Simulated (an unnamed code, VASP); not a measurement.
## Two plane-wave programs on C

```
C
1.0
     2.46651    0.00000    0.00000
    -1.23325    2.13606    0.00000
     0.00000    0.00000   58.66555
C
8
Cartesian
  0.0000 0.0000 7.5000
  1.2333 0.7120 7.5002
  0.0000 0.0000 27.1335
  0.0000 1.4240 27.1333
  0.0000 0.0000 31.5321
  1.2333 0.7120 31.5322
  0.0000 0.0000 51.1656
  0.0000 1.4240 51.1654
```

Alike in both runs: task single point; functional PBE; k mesh 15 × 15 × 1; no spin polarisation.

```csv
,VASP,unnamed code
version,VASP 6.6.1,unnamed code
potentials or method,"VASP PAW PBE potentials, release 64 (C)","scalar-relativistic, plane waves, PAW"
plane-wave cutoff (eV),520,420
occupations,"methfessel-paxton of order 1, width 0.2 eV","cold, width 0.2 eV"
valence electrons in the cell,32,32
```

```tsv
	VASP	unnamed code	unnamed code less VASP
gap on the k mesh at the Fermi level (eV)	none	none	-
work function, face that differs most (eV)	4.25	4.22	-0.028
```

A gap of «none» marks a metal or a gap that the smearing closes.

How long it took:

|  | VASP | unnamed code |
| --- | --- | --- |
| wall time | not given | 14 s |
| run on | 1 core | 1 thread |
| processor | Intel Xeon Platinum 8259CL (Skylake/Cascade Lake) | Intel Xeon 6975P-C (Granite Rapids) |
| launch command | `mpirun -np 1 vasp_std > vasp.out` | `dft run input.yaml --threads 1 --pin off --max-ram 2560MiB --backend cpu --events-out ev --progress --plain --runs-dir out` |

Each time is that of a single run on a host shared with other jobs, which can slow it. A time includes anything else that the run computed. The unnamed code was a development build.
